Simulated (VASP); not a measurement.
A run of VASP 6.6.1 is set up as follows.

File INCAR:

```
PREC = Accurate
ENCUT = 500
EDIFF = 1E-6
ISMEAR = 0
SIGMA = 0.1
LREAL = False
LASPH = True
NELM = 200
ALGO = Normal
ISIF = 2
LWAVE = False
LCHARG = True
GGA = PE
LELF = True
LVHAR = True
NBANDS = 29
GGA_COMPAT = False
LMAXMIX = 6
```

Contents of KPOINTS:

```
Automatic mesh
0
Gamma
  4 4 4
```

File POSCAR:

```
Tb4S
1.0
   -3.5917429279      3.5917429279      3.2991764534
    3.5917429279     -3.5917429279      3.2991764534
    3.5917429279      3.5917429279     -3.2991764534
Tb S
4 1
Direct
    0.7545610922      0.7545610922      0.5091221845
    0.2454389078      0.2454389078      0.4908778155
    0.7545610922      0.2454389078      0.0000000000
    0.2454389078      0.7545610922      0.0000000000
    0.5000000000      0.5000000000      0.0000000000
```

Potentials or basis: VASP PAW PBE potentials, release 64 (Tb_3, S), 4f in core.

The run is started by

```bash
$ cat potpaw_PBE.64/Tb_3/POTCAR potpaw_PBE.64/S/POTCAR > POTCAR
$ mpirun -np 1 vasp_std > vasp.out
```

(1) What does it give for the band gap on the k mesh?

(2) Predict the largest force.

Results:

(1) zero (bands 21 and 22 overlap by 0.62 eV).

(2) 0.023 eV/Å.

Caveat: spin-orbit coupling is left out, which moves the levels of the heavy elements; the 4f electrons are frozen in the core, so they carry no moment and show no levels; the run has no spin polarisation.

Cost: the PBE single point behind this (5 atoms in its input) needed 2.2 min (wall time) on one MPI rank of AMD EPYC 7R43 (Zen 3). The host was shared with other jobs.
